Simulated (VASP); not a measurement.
# HoAuF4 (P-1) in VASP: notebook

Runs on HoAuF4. Level: PBE. Tasks: single point, relaxation of shape and atoms at fixed volume.

Everything below comes from runs of VASP 6.6.1. Logs are shortened: lines on timing, memory, paths and dates and some standing lists are left out, and cuts for length are marked.

## 1. The cell of the first run

The typed cell holds 6 atoms: a = 4.331 Å, b = 4.332 Å, c = 7.889 Å, α = 106.67°, β = 103.56°, γ = 89.77°.

The cell was generated, and may not be a known phase.

## 2. Single point, PBE

INCAR

```
SYSTEM = HoAuF4
PREC = Accurate ; ENCUT = 600
EDIFF = 1E-6 ; ISMEAR = 0
SIGMA = 0.1 ; LREAL = .False.
LASPH = .True. ; NELM = 200
ALGO = Normal ; ISIF = 2
LWAVE = .False. ; LCHARG = .False.
GGA = PE ; NBANDS = 33
GGA_COMPAT = .False. ; LMAXMIX = 6
```

KPOINTS

```
Automatic mesh
0
Gamma
  4 4 4
  0 0 0
```

POSCAR

```
HoAuF4
1.0
    4.3299406561      0.0258629759      0.0975995221
   -0.0010454858      4.3196353652     -0.3215458904
   -2.0074069608     -1.7161675649      7.4342905442
Ho Au F
1 1 4
Direct
    0.5000000000      0.0000000000      0.0000000000
    0.5000000000      0.5000000000      0.5000000000
    0.0000000000      0.0000000000      0.0000000000
    0.5000000000      0.5000000000      0.0000000000
    0.3767244638      0.8405448236      0.7037899733
    0.6232755362      0.1594551764      0.2962100267
```

Potentials or basis: VASP PAW PBE potentials, release 64 (Ho_3, Au, F), 4f in core.

The run is started by

```console
cat potpaw_PBE.64/Ho_3/POTCAR potpaw_PBE.64/Au/POTCAR potpaw_PBE.64/F/POTCAR > POTCAR
mpirun -np 1 vasp_std > vasp.out
```

OUTCAR:

```text
SYSTEM = HoAuF4
   PREC = Accurate
   ENCUT = 600
   EDIFF = 1E-6
   ISMEAR = 0
   LREAL = .False.
   LASPH = .True.
   NELM = 200
   ISIF = 2
   GGA = PE

 ion  position               nearest neighbor table
   1  0.500  0.000  0.000-   3 2.17   3 2.17   4 2.17   4 2.17   5 2.17   6 2.17
   2  0.500  0.500  0.500-   5 2.02   6 2.02
   3  0.000  0.000  0.000-   1 2.17   1 2.17
   4  0.500  0.500  0.000-   1 2.17   1 2.17
   5  0.377  0.841  0.704-   2 2.02   1 2.17
   6  0.623  0.159  0.296-   2 2.02   1 2.17

  LATTYP: Found a triclinic cell.
 ALAT       =     9.8500599174
 B/A-ratio  =     0.4397047073
 C/A-ratio  =     0.4397523106
 COS(alpha) =     0.0040408602
 COS(beta)  =     0.2315029353
 COS(gamma) =     0.6274783323

  Lattice vectors:

 A1 = (  -6.3373476169,  -1.7420305408,   7.3366910221)
 A2 = (  -4.3299406561,  -0.0258629759,  -0.0975995221)
 A3 = (   0.0010454858,  -4.3196353652,   0.3215458904)

Analysis of symmetry for initial positions (statically):
=====================================================================
 Subroutine PRICEL returns:
 Original cell was already a primitive cell.

 Routine SETGRP: Setting up the symmetry group for a
 triclinic supercell.

 Subroutine GETGRP returns: Found  2 space group operations
 (whereof  2 operations were pure point group operations)
 out of a pool of  2 trial point group operations.

The static configuration has the point symmetry S_2 .

Analysis of symmetry for dynamics (positions and initial velocities):
=====================================================================
 Subroutine PRICEL returns:
 Original cell was already a primitive cell.

 Routine SETGRP: Setting up the symmetry group for a
 triclinic supercell.

 Subroutine GETGRP returns: Found  2 space group operations
 (whereof  2 operations were pure point group operations)
 out of a pool of  2 trial point group operations.

The dynamic configuration has the point symmetry S_2 .

 Subroutine INISYM returns: Found  2 space group operations
 (whereof  2 operations are pure point group operations),
 and found     1 'primitive' translations

----------------------------------------------------------------------------------------

                                     Primitive cell

  volume of cell :     137.5232
[... 97 lines left out ...]
   EDIFF  = 0.1E-05   stopping-criterion for ELM
   LREAL  =      F    real-space projection
   EDIFFG = 0.1E-04   stopping-criterion for IOM
   NSW    =      0    number of steps for IOM
   IBRION =     -1    ionic relax: 0-MD 1-quasi-New 2-CG
   NFREE  =      0    steps in history (QN), initial steepest desc. (CG)
   ISIF   =      2    stress and relaxation
   ISYM   =      2    0-nonsym 1-usesym 2-fastsym
   POTIM  = 0.5000    time-step for ionic-motion
   TEBEG  =    0.0;   TEEND  =   0.0 temperature during run
   PSTRESS=    0.0 pullay stress
   NELECT =      48.0000    total number of electrons
   NUPDOWN=      -1.0000    fix difference up-down
   EMIN   =  10.00;   EMAX   =-10.00  energy-range for DOS
   EFERMI =   0.00;   METHOD = LEGACY
   ISMEAR =     0;   SIGMA  =   0.10  broadening in eV -4-tet -1-fermi 0-gaus
   EFERMI_NEDOS =   21; number of points for ismear=-14 and -15
   IALGO  =     38    algorithm
   IMIX   =      4    mixing-type and parameters
     AMIX     =   0.40;   BMIX     =  1.00
     AMIX_MAG =   1.60;   BMIX_MAG =  1.00
  volume/ion in A,a.u.               =      22.92       154.68
  Fermi-wavevector in a.u.,A,eV,Ry     =   1.152648  2.178188 18.076653  1.328597
  Thomas-Fermi vector in A             =   2.289297
   LORBIT       =      0    0 simple, 1 ext, 2 COOP (PROOUT), +10 PAW based schemes
   GGA     = PE    functional components
   LHFCALC =     F    Hartree Fock is set to
   AEXX    =    0.0000 exact exchange contribution
   IVDW    =     0    specifies the selected vdW correction
   LEPSILON=     F    determine dielectric tensor
   LRPA    =     F    only Hartree local field effects (RPA)
 non-spin polarized calculation
 Gauss-broadening in eV      SIGMA  =   0.10
  energy-cutoff  :      600.00
  volume of cell :      137.52
 maximum number of plane-waves:      4617
 NGX is ok and might be reduce to    36

 number of electron      48.0000015 magnetization

 Free energy of the ion-electron system (eV)
  ---------------------------------------------------
  ext. energy  EPLUGINS =         0.00000000
  ---------------------------------------------------
  free energy    TOTEN  =       -32.27156056 eV

  energy without entropy =      -32.27156056  energy(sigma->0) =      -32.27156056

 E-fermi :  -1.0919     XC(G=0):  -7.5466

 val. band max:       -1.5823882484   @ k =   0.5000   0.5000   0.0000
 cond. band min:       1.2510293443   @ k =   0.0000   0.0000   0.0000
 fundamental gap:      2.8334175927
 Fermi energy:        -1.0919260818

 k-point     1 :       0.0000    0.0000    0.0000
  band No.  band energies     occupation
      1     -25.1493      2.00000
      2     -24.1271      2.00000
      3     -23.8722      2.00000
      4     -23.8038      2.00000
      5     -23.7983      2.00000
      6     -23.7922      2.00000
[... 853 lines left out ...]
     32       7.3382      0.00000
     33       8.2702      0.00000

 [... further k-points ...]

------------------------ aborting loop because EDIFF is reached ----------------------------------------

  FORCE on cell =-STRESS in cart. coord.  units (eV):
  Direction    XX          YY          ZZ          XY          YZ          ZX
  --------------------------------------------------------------------------------------
  -------------------------------------------------------------------------------------
  Total        0.4676226      0.4846098      0.6794767     -0.0445521      0.0210677     -0.0399979
  in kB        5.4479108      5.6458158      7.9160600     -0.5190427      0.2454434     -0.4659842
  external PRESSURE =       6.3365955 kB  Pullay stress =       0.0000000 kB

 VOLUME and BASIS-vectors are now :
 -----------------------------------------------------------------------------
  energy-cutoff  :      600.00
  volume of cell :      137.52
      direct lattice vectors                 reciprocal lattice vectors
     4.329940656  0.025862976  0.097599522     0.229500125  0.004750077  0.063066149
    -0.001045486  4.319635365 -0.321545890    -0.002616067  0.235494466  0.053656290
    -2.007406961 -1.716167565  7.434290544    -0.003126094  0.010123182  0.136004603

 POSITION                                       TOTAL-FORCE (eV/Angst)
 -----------------------------------------------------------------------------------
      2.16497      0.01293      0.04880         0.000000      0.000000      0.000000
      1.16074      1.31467      3.60517         0.000000      0.000000      0.000000
      0.00000      0.00000      0.00000         0.000000      0.000000      0.000000
      2.16445      2.17275     -0.11197         0.000000      0.000000      0.000000
      0.21752      2.43277      4.99867        -0.011776      0.012450     -0.087110
      2.10397      0.19656      2.21167         0.011776     -0.012450      0.087110
 -----------------------------------------------------------------------------------
    total drift:                                0.000000      0.000000     -0.000000

  FREE ENERGIE OF THE ION-ELECTRON SYSTEM (eV)
  ---------------------------------------------------
  free  energy   TOTEN  =       -32.2715605635 eV

  energy  without entropy=      -32.2715605635  energy(sigma->0) =      -32.27156056
```

Run time: 2 min. Hardware: 1 thread of Intel Xeon 6975P-C (Granite Rapids), shared host; peak memory 0.38 GiB.

Results:

```yaml
Free_energy: -32.2716 eV
Pressure: 0.6 GPa
Largest_force: 0.089 eV/Å
Band_gap_on_the_k_mesh: 2.83 eV (least direct gap 3.38 eV)
```

Forces on the atoms (eV/Å):
```
Ho   0.000  0.000  0.000
Au   0.000  0.000  0.000
F    0.000  0.000  0.000
F    0.000  0.000  0.000
F   -0.012  0.012 -0.087
F    0.012 -0.012  0.087
```

Caveat: spin-orbit coupling is left out, which moves the levels of the heavy elements; the 4f electrons are frozen in the core, so they carry no moment and show no levels. A k mesh can miss the band edges.

## 3. Relaxation of shape and atoms at fixed volume, PBE (24.59 Å³/atom)

This run uses another cell than the first one, of 24.59 Å³/atom.

INCAR

```
SYSTEM = HoAuF4
PREC     = Accurate       ! precision mode
ENCUT    = 600            ! plane-wave cutoff, eV
EDIFF    = 1E-7           ! SCF threshold, eV
ISMEAR   = 0              ! smearing method
SIGMA    = 0.02           ! smearing width, eV
LREAL    = .FALSE.        ! projectors in reciprocal space
LASPH    = .TRUE.         ! aspherical terms in the spheres
NELM     = 200            ! most SCF steps
ALGO     = Normal         ! electronic algorithm
ISIF     = 4              ! what is computed and relaxed
LWAVE    = .FALSE.        ! write WAVECAR
LCHARG   = .FALSE.        ! write CHGCAR
GGA      = PE             ! functional
IBRION   = 2              ! ionic algorithm
NSW      = 50             ! ionic steps
EDIFFG   = -0.01          ! ionic threshold
GGA_COMPAT= .FALSE.      
NELMIN   = 4            
LMAXMIX  = 6              ! l up to which the mixer works
```

KPOINTS

```
Automatic mesh
0
G
  6 6 4
  0 0 0
```

POSCAR

```
HoAuF4
1.0
    4.2758176604      0.0064450574      0.2658808970
   -0.0108341495      4.2735822826      0.3018068170
   -1.3617680383     -1.5385636055      7.8796750347
Ho Au F
1 1 4
Direct
    0.5000000000      0.0000000000      0.0000000000
    0.5000000000      0.0000000000      0.5000000000
    0.0000000000      0.0000000000      0.0000000000
    0.5000000000      0.5000000000      0.0000000000
    0.5566443214      0.0633793177      0.2662810475
    0.4433556786      0.9366206823      0.7337189525
```

Potentials or basis: VASP PAW PBE potentials, release 64 (Ho_3, Au, F), 4f in core.

The run is started by

```console
cat potpaw_PBE.64/Ho_3/POTCAR potpaw_PBE.64/Au/POTCAR potpaw_PBE.64/F/POTCAR > POTCAR
mpirun -np 1 vasp_std > vasp.out
```

It took 78 min on 1 thread of Intel Xeon Platinum 8488C (Sapphire Rapids), shared host; peak memory 0.6 GiB.

Results (log left out):

```yaml
Free_energy: -32.2947 eV
Energy_gained_by_relaxing: 7.4 meV/atom
Ionic_steps: 28
Pressure_after_relaxing: 0.0 GPa
Largest_force_after_relaxing: 0.006 eV/Å
Band_gap_on_the_k_mesh: 2.79 eV (least direct gap 3.40 eV)
```

Forces on the atoms (eV/Å):
```
Ho   0.000  0.000  0.000
Au   0.000  0.000  0.000
F    0.000  0.000  0.000
F    0.000  0.000  0.000
F    0.000  0.000  0.006
F    0.000  0.000 -0.006
```

Step by step:
| step | energy change (eV) | largest force (eV/Å) | pressure (GPa) | volume (Å³) |
| --- | --- | --- | --- | --- |
| 1 | 0.0000 | 0.1401 | 2.28 | 147.52 |
| 2 | -0.0050 | 0.0856 | 1.96 | 147.52 |
| 3 | -0.0050 | 0.0897 | 1.99 | 147.52 |
| 4 | -0.0074 | 0.0755 | 1.93 | 147.52 |
| 5 | -0.0133 | 0.1352 | 1.75 | 147.52 |
| 6 | -0.0201 | 0.3273 | 1.36 | 147.52 |
| 7 | -0.0174 | 0.5934 | 0.41 | 147.52 |
| 8 | -0.0222 | 0.4173 | 1.05 | 147.52 |
| 9 | -0.0233 | 0.3985 | 1.01 | 147.52 |
| 10 | -0.0261 | 0.3431 | 0.88 | 147.52 |
| 11 | -0.0302 | 0.2316 | 0.60 | 147.52 |
| 12 | -0.0303 | 0.0808 | 0.03 | 147.52 |
| 13 | -0.0317 | 0.1286 | 0.33 | 147.52 |
| 14 | -0.0324 | 0.1211 | 0.35 | 147.52 |
| 15 | -0.0338 | 0.1054 | 0.44 | 147.52 |
| 16 | -0.0348 | 0.1169 | 0.58 | 147.52 |
| 17 | -0.0356 | 0.1129 | 0.58 | 147.52 |
| 18 | -0.0375 | 0.1024 | 0.59 | 147.52 |
| 19 | -0.0395 | 0.0890 | 0.63 | 147.52 |
| 20 | -0.0396 | 0.0876 | 0.62 | 147.52 |
| 21 | -0.0401 | 0.0460 | 0.63 | 147.52 |
| 22 | -0.0402 | 0.0567 | 0.63 | 147.52 |
| 23 | -0.0407 | 0.0515 | 0.59 | 147.52 |
| 24 | -0.0420 | 0.0363 | 0.46 | 147.52 |
| 25 | -0.0433 | 0.0249 | 0.21 | 147.52 |
| 26 | -0.0439 | 0.0225 | 0.17 | 147.52 |
| 27 | -0.0446 | 0.0157 | 0.05 | 147.52 |
| 28 | -0.0447 | 0.0060 | 0.03 | 147.52 |

Final structure:
```xyz
6
Lattice="4.3413 0.0117 0.1406 -0.0062 4.3383 0.1633 -1.6100 -1.8124 7.7125" Properties=species:S:1:pos:R:3 pbc="T T T"
Ho    2.1707    0.0059    0.0703
Au    1.3657   -0.9004    3.9265
F     4.3413    0.0117    0.1406
F     2.1676    2.1750    0.1519
F     2.1095   -0.0672    2.2443
F     0.6156    2.6048    5.7721
```

Levels at points of the mesh, in eV from the valence-band top:
| k point | band 22 | band 23 | band 24 | band 25 | band 26 | band 27 |
| --- | --- | --- | --- | --- | --- | --- |
| (0.00, 0.00, 0.00) | -0.77 | -0.65 | -0.61 | 2.79 | 5.57 | 5.86 |
| (0.50, 0.00, 0.00) | -0.65 | -0.55 | -0.28 | 3.62 | 5.12 | 6.08 |
| (0.00, 0.50, 0.00) | -0.64 | -0.55 | -0.30 | 3.63 | 5.18 | 6.08 |
| (0.50, 0.50, 0.00) | -0.60 | -0.51 | -0.06 | 4.37 | 6.19 | 6.28 |
| (0.00, 0.00, 0.50) | -0.74 | -0.54 | -0.54 | 3.40 | 4.83 | 5.57 |
| (0.50, 0.00, 0.50) | -0.55 | -0.50 | -0.24 | 4.12 | 5.14 | 6.03 |
| (0.00, 0.50, 0.50) | -0.55 | -0.49 | -0.26 | 4.12 | 5.18 | 6.03 |
| (0.50, 0.50, 0.50) | -0.51 | -0.49 | 0.00 | 4.80 | 6.12 | 6.27 |

Caveat: spin-orbit coupling is left out, which moves the levels of the heavy elements; the 4f electrons are frozen in the core, so they carry no moment and show no levels. Spin polarisation is off, so any magnetic state and its effect on volume and gap are missing.
